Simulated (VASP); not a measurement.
A run of VASP 6.6.1:

INCAR

```
SYSTEM = Si4O7
PREC = Accurate ; ENCUT = 520
EDIFF = 1E-6 ; ISMEAR = 0
SIGMA = 0.05 ; LREAL = .False.
LASPH = .True. ; NELM = 60
ALGO = Normal ; ISIF = 2
LWAVE = .False. ; LCHARG = .True.
GGA = PE ; LELF = .True.
LVHAR = .True. ; NBANDS = 40
```

File KPOINTS:

```
Automatic mesh
0
Gamma
  4 4 4
  0 0 0
```

Contents of POSCAR:

```
Si4O7
1.0
    5.0799801732      0.0000000000      0.0000000000
    0.0000000000      5.0799801732      0.0000000000
    0.0000000000      0.0000000000      7.0914769300
Si O
4 7
Direct
    0.2944292339      0.2944292339      0.0000000000
    0.2055707661      0.7944292339      0.2500000000
    0.7055707661      0.7055707661      0.5000000000
    0.7944292339      0.2055707661      0.7500000000
    0.4053663613      0.7409644515      0.4248320116
    0.7590355485      0.9053663613      0.6748320116
    0.5946336387      0.2590355485      0.9248320116
    0.7409644515      0.4053663613      0.5751679884
    1.0599213913      1.1458659796      0.2559328464
    0.2590355485      0.5946336387      0.0751679884
    0.0946336387      0.2409644515      0.8251679884
```

Potentials or basis: VASP PAW PBE potentials, release 64 (Si, O).

Run with:

```bash
$ cat potpaw_PBE.64/Si/POTCAR potpaw_PBE.64/O/POTCAR > POTCAR
$ mpirun -np 1 vasp_std > vasp.out
```

Hardware: 1 thread of Intel Xeon 8481C, with other jobs on the host.

Problem. Estimate the wall time of this run.

Solution. It took 4.6 min on 1 thread of Intel Xeon 8481C, with other jobs on the host, peak memory 0.38 GiB. Counts: scf iterations 16, k points 36.
